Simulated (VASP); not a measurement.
# PtSe2 (P-3m1) in VASP: single point with PBEsol

Aim: the single point of PtSe2 with PBEsol.

Program: VASP 6.6.1. These are calculated values, not measurements. Logs are shortened: lines on timing, memory, paths and dates and some standing lists are left out, and cuts for length are marked.

### Step 1. The cell of the first run

It takes space group P-3m1 (No. 164, trigonal). The conventional cell has a = 3.761 Å, b = 3.761 Å, c = 4.863 Å, α = 90.00°, β = 90.00°, γ = 120.00°. Within 3.3 Å of Pt (site symmetry -3m) lie 6 Se at 2.51 Å. Within 3.4 Å of Se (site symmetry 3m) lie 3 Pt at 2.51 Å and 6 Se at 3.18 to 3.34 Å.

### Step 2. Single point, PBEsol

File INCAR:

```
SYSTEM = PtSe2
  PREC = Accurate
  ENCUT = 520
  EDIFF = 1E-7
  ISMEAR = 0
  SIGMA = 0.1
  LREAL = .False.
  LASPH = .True.
  NELM = 60
  ALGO = Normal
  ISIF = 2
  LWAVE = .False.
  LCHARG = .False.
  GGA = PS
  ISYM = 0
  NBANDS = 18
```

File KPOINTS:

```
regular mesh
0
Gamma
  9 7 11
  0 0 0
```

File POSCAR:

```
PtSe2
1.0
    3.7607248976      0.0000000000      0.0000000000
    0.0000000000      4.8633103208      0.0000000000
    1.8803624488      0.0000000000      3.2568832980
Pt Se
1 2
Direct
    0.0000000000      0.0000000000      0.0000000000
    0.3333333333      0.7393245383      0.3333333333
    0.6666666667      0.2606754617      0.6666666667
```

Potentials or basis: VASP PAW PBE potentials, release 64 (Pt, Se).

Run with:

```
$ cat potpaw_PBE.64/Pt/POTCAR potpaw_PBE.64/Se/POTCAR > POTCAR
$ mpirun -np 1 vasp_std > vasp.out
```

OUTCAR:

```text
SYSTEM = PtSe2
   PREC = Accurate
   ENCUT = 520
   EDIFF = 1E-7
   ISMEAR = 0
   LREAL = .False.
   LASPH = .True.
   NELM = 60
   ISIF = 2
   GGA = PS
   ISYM = 0

 ion  position               nearest neighbor table
   1  0.000  0.000  0.000-   2 2.51   3 2.51   3 2.51   2 2.51   2 2.51   3 2.51
   2  0.333  0.739  0.333-   1 2.51   1 2.51   1 2.51
   3  0.667  0.261  0.667-   1 2.51   1 2.51   1 2.51

IMPORTANT INFORMATION: All symmetrisations will be switched off!
NOSYMM: (Re-)initialisation of all symmetry stuff for point group C_1.

----------------------------------------------------------------------------------------

                                     Primitive cell

  volume of cell :      59.5670

  direct lattice vectors                    reciprocal lattice vectors
     3.760724898  0.000000000  0.000000000     0.265906182  0.000000000 -0.153521006
     0.000000000  4.863310321  0.000000000     0.000000000  0.205621261  0.000000000
     1.880362449  0.000000000  3.256883298     0.000000000  0.000000000  0.307042012

  length of vectors
     3.760724898  4.863310321  3.760724898     0.307042012  0.205621261  0.307042012

  position of ions in fractional coordinates (direct lattice)
     0.000000000  0.000000000  0.000000000
     0.333333333  0.739324538  0.333333333
     0.666666667  0.260675462  0.666666667

  ion indices of the primitive-cell ions
   primitive index   ion index
                 1           1
                 2           2
                 3           3

----------------------------------------------------------------------------------------

 KPOINTS: regular mesh

Automatic generation of k-mesh.
 Grid dimensions read from file:
 generate k-points for:    9    7   11

 Generating k-lattice:

  Cartesian coordinates                     Fractional coordinates (reciprocal lattice)
     0.029545131  0.000000000 -0.017057890     0.111111111  0.000000000  0.000000000
     0.000000000  0.029374466  0.000000000     0.000000000  0.142857143  0.000000000
     0.000000000  0.000000000  0.027912910     0.000000000  0.000000000  0.090909091

  Length of vectors
     0.034115779  0.029374466  0.027912910

  Shift w.r.t. Gamma in fractional coordinates (k-lattice)
     0.000000000  0.000000000  0.000000000

 -----------------------------------------------------------------------------
|                                                                             |
|           W    W    AA    RRRRR   N    N  II  N    N   GGGG   !!!           |
|           W    W   A  A   R    R  NN   N  II  NN   N  G    G  !!!           |
|           W    W  A    A  R    R  N N  N  II  N N  N  G       !!!           |
|           W WW W  AAAAAA  RRRRR   N  N N  II  N  N N  G  GGG   !            |
|           WW  WW  A    A  R   R   N   NN  II  N   NN  G    G                |
|           W    W  A    A  R    R  N    N  II  N    N   GGGG   !!!           |
|                                                                             |
|     Your reciprocal lattice and k-lattice belong to different lattice       |
|     classes:                                                                |
|                                                                             |
|        The reciprocal lattice is hexagonal,                                 |
|        whereas your k-lattice is simple monoclinic.                         |
|                                                                             |
|     Results are often still useful ...                                      |
|                                                                             |
 -----------------------------------------------------------------------------

 WARNING: IBZKPT: internal override: KBLOWUP is changed to .FALSE.
      ... skipping the blow-up phase ...

 Subroutine IBZKPT returns following result:
 ===========================================

 Found    347 irreducible k-points:

 Following reciprocal coordinates:
            Coordinates               Weight
  0.000000  0.000000  0.000000      1.000000
  0.111111  0.000000  0.000000      2.000000
  0.222222  0.000000 -0.000000      2.000000
  0.333333  0.000000  0.000000      2.000000
  0.444444  0.000000 -0.000000      2.000000
  0.000000  0.142857  0.000000      2.000000
[... 16 lines left out ...]
 -0.111111  0.285714  0.000000      2.000000
  0.000000  0.428571  0.000000      2.000000
 [... further k-points ...]
   k-points           NKPTS =    347   k-points in BZ     NKDIM =    347   number of bands    NBANDS=     18
   number of dos      NEDOS =    301   number of ions     NIONS =      3
   total plane-waves  NPLWV =  28224
   dimension x,y,z NGX =    28 NGY =   36 NGZ =   28
   dimension x,y,z NGXF=    56 NGYF=   72 NGZF=   56
   ions per type =               1   2
   NGX,Y,Z   is equivalent  to a cutoff of  12.38, 12.31, 12.38 a.u.
   NGXF,Y,Z  is equivalent  to a cutoff of  24.76, 24.61, 24.76 a.u.
 SYSTEM =  PtSe2
   PREC   = accura    normal or accurate (medium, high low for compatibility)
   ISTART =      0    job   : 0-new  1-cont  2-samecut
   ICHARG =      2    charge: 1-file 2-atom 10-const
   ISPIN  =      1    spin polarized calculation?
   LNONCOLLINEAR =      F non collinear calculations
   LSORBIT =      F    spin-orbit coupling
   LASPH  =      T    aspherical Exc in radial PAW
   ENCUT  =  520.0 eV  38.22 Ry    6.18 a.u.   6.99  9.04  6.99*2*pi/ulx,y,z
   NELM   =     60;   NELMIN=  2; NELMDL= -5     # of ELM steps
   EDIFF  = 0.1E-06   stopping-criterion for ELM
   LREAL  =      F    real-space projection
   EDIFFG = 0.1E-05   stopping-criterion for IOM
   NSW    =      0    number of steps for IOM
   IBRION =     -1    ionic relax: 0-MD 1-quasi-New 2-CG
   NFREE  =      0    steps in history (QN), initial steepest desc. (CG)
   ISIF   =      2    stress and relaxation
   ISYM   =      0    0-nonsym 1-usesym 2-fastsym
   POTIM  = 0.5000    time-step for ionic-motion
   TEBEG  =    0.0;   TEEND  =   0.0 temperature during run
   PSTRESS=    0.0 pullay stress
   NELECT =      22.0000    total number of electrons
   NUPDOWN=      -1.0000    fix difference up-down
   EMIN   =  10.00;   EMAX   =-10.00  energy-range for DOS
   EFERMI =   0.00;   METHOD = LEGACY
   ISMEAR =     0;   SIGMA  =   0.10  broadening in eV -4-tet -1-fermi 0-gaus
   EFERMI_NEDOS =   21; number of points for ismear=-14 and -15
   IALGO  =     38    algorithm
   IMIX   =      4    mixing-type and parameters
     AMIX     =   0.40;   BMIX     =  1.00
     AMIX_MAG =   1.60;   BMIX_MAG =  1.00
  volume/ion in A,a.u.               =      19.86       133.99
  Fermi-wavevector in a.u.,A,eV,Ry     =   1.174574  2.219623 18.770933  1.379625
  Thomas-Fermi vector in A             =   2.310969
   LORBIT       =      0    0 simple, 1 ext, 2 COOP (PROOUT), +10 PAW based schemes
   GGA     = PS    functional components
   LHFCALC =     F    Hartree Fock is set to
   AEXX    =    0.0000 exact exchange contribution
   IVDW    =     0    specifies the selected vdW correction
   LEPSILON=     F    determine dielectric tensor
   LRPA    =     F    only Hartree local field effects (RPA)
 non-spin polarized calculation
 Gauss-broadening in eV      SIGMA  =   0.10
  energy-cutoff  :      520.00
  volume of cell :       59.57
 maximum number of plane-waves:      1625
   NGX = 13   NGY = 19   NGZ = 13

 number of electron      21.9999997 magnetization

 Free energy of the ion-electron system (eV)
  ---------------------------------------------------
  ext. energy  EPLUGINS =         0.00000000
  ---------------------------------------------------
  free energy    TOTEN  =       -15.90796676 eV

  energy without entropy =      -15.90435784  energy(sigma->0) =      -15.90616230

 E-fermi :   6.5639     XC(G=0): -10.9584

 val. band max:        6.5634658562   @ k =  -0.3333  -0.1429   0.1818
 cond. band min:       6.5907931387   @ k =   0.0000   0.2857   0.1818
 fundamental gap:      0.0273272825
 Fermi energy:         6.5638716215

 k-point     1 :       0.0000    0.0000    0.0000
  band No.  band energies     occupation
      1      -9.1541      2.00000
      2      -6.0780      2.00000
      3      -0.6167      2.00000
      4       0.2141      2.00000
      5       0.2146      2.00000
      6       2.7005      2.00000
[... 10 lines left out ...]
     17      13.7603      0.00000
     18      18.2124      0.00000

 k-point     2 :       0.1111    0.0000    0.0000
  band No.  band energies     occupation
      1      -9.0191      2.00000
      2      -6.1543      2.00000
      3      -0.4508      2.00000
      4       0.3022      2.00000
      5       0.3398      2.00000
      6       2.5062      2.00000
[... 10 lines left out ...]
     17      14.1700      0.00000
     18      16.5240      0.00000

 k-point     3 :       0.2222    0.0000   -0.0000
  band No.  band energies     occupation
      1      -8.6373      2.00000
      2      -6.3546      2.00000
      3       0.0000      2.00000
      4       0.5332      2.00000
      5       0.6759      2.00000
      6       1.7107      2.00000
[... 10 lines left out ...]
     17      14.8128      0.00000
     18      15.0165      0.00000

 k-point     4 :       0.3333    0.0000    0.0000
  band No.  band energies     occupation
      1      -8.0857      2.00000
      2      -6.6308      2.00000
      3       0.1480      2.00000
      4       0.7929      2.00000
      5       0.8082      2.00000
      6       1.4775      2.00000
[... 375 lines left out ...]
      4       0.6226      2.00000
      5       1.1626      2.00000
      6       1.9624      2.00000
[... 10 lines left out ...]
     17      14.2115      0.00000
     18      15.0384      0.00000

 k-point    23 :      -0.1111    0.2857    0.0000
  band No.  band energies     occupation
      1      -8.6592      2.00000
      2      -6.8847      2.00000
      3      -0.0173      2.00000
      4       0.3873      2.00000
      5       0.8702      2.00000
      6       2.4924      2.00000
[... 10 lines left out ...]
     17      13.7875      0.00000
     18      14.9395      0.00000

 k-point    24 :       0.0000    0.4286    0.0000
  band No.  band energies     occupation
      1      -8.4180      2.00000
      2      -7.4516      2.00000
      3       0.2962      2.00000
      4       0.2966      2.00000
      5       1.3084      2.00000
      6       2.6528      2.00000
[... 10 lines left out ...]
     17      13.1498      0.00000
     18      15.6678      0.00000

 [... further k-points ...]

------------------------ aborting loop because EDIFF is reached ----------------------------------------

  FORCE on cell =-STRESS in cart. coord.  units (eV):
  Direction    XX          YY          ZZ          XY          YZ          ZX
  --------------------------------------------------------------------------------------
  -------------------------------------------------------------------------------------
  Total        0.0438981      0.0068290      0.0151296     -0.0029149      0.0228832     -0.0037316
  in kB        1.1807295      0.1836789      0.4069415     -0.0784030      0.6154897     -0.1003687
  external PRESSURE =       0.5904499 kB  Pullay stress =       0.0000000 kB

 VOLUME and BASIS-vectors are now :
 -----------------------------------------------------------------------------
  energy-cutoff  :      520.00
  volume of cell :       59.57
      direct lattice vectors                 reciprocal lattice vectors
     3.760724898  0.000000000  0.000000000     0.265906182  0.000000000 -0.153521006
     0.000000000  4.863310321  0.000000000     0.000000000  0.205621261  0.000000000
     1.880362449  0.000000000  3.256883298     0.000000000  0.000000000  0.307042012

 POSITION                                       TOTAL-FORCE (eV/Angst)
 -----------------------------------------------------------------------------------
      0.00000      0.00000      0.00000        -0.000000      0.000000      0.000000
      1.88036      3.59556      1.08563        -0.003847     -0.011365     -0.000578
      3.76072      1.26775      2.17126         0.003847      0.011365      0.000578
 -----------------------------------------------------------------------------------
    total drift:                               -0.000000      0.000000      0.000000

  FREE ENERGIE OF THE ION-ELECTRON SYSTEM (eV)
  ---------------------------------------------------
  free  energy   TOTEN  =       -15.9079667613 eV

  energy  without entropy=      -15.9043578387  energy(sigma->0) =      -15.90616230
```

Wall time 2.3 min (1 thread of Intel Xeon 6975P-C (Granite Rapids), shared host); peak memory 0.46 GiB.

What came out:

```yaml
Free_energy: -15.9080 eV
Pressure: 0.1 GPa
Largest_force: 0.012 eV/Å
Band_gap_on_the_k_mesh: zero (bands 11 and 12 overlap by 0.82 eV)
```

Forces in eV/Å, atoms in the order of the input:
```
Pt   0.000  0.000  0.000
Se  -0.004 -0.011 -0.001
Se   0.004  0.011  0.001
```

Caveat: the PAW data sets were made with another functional, which shifts forces and pressure a little; spin-orbit coupling is left out, which moves the levels of the heavy elements.

The gap in the log of VASP goes by the Fermi energy; the results here count the filled bands.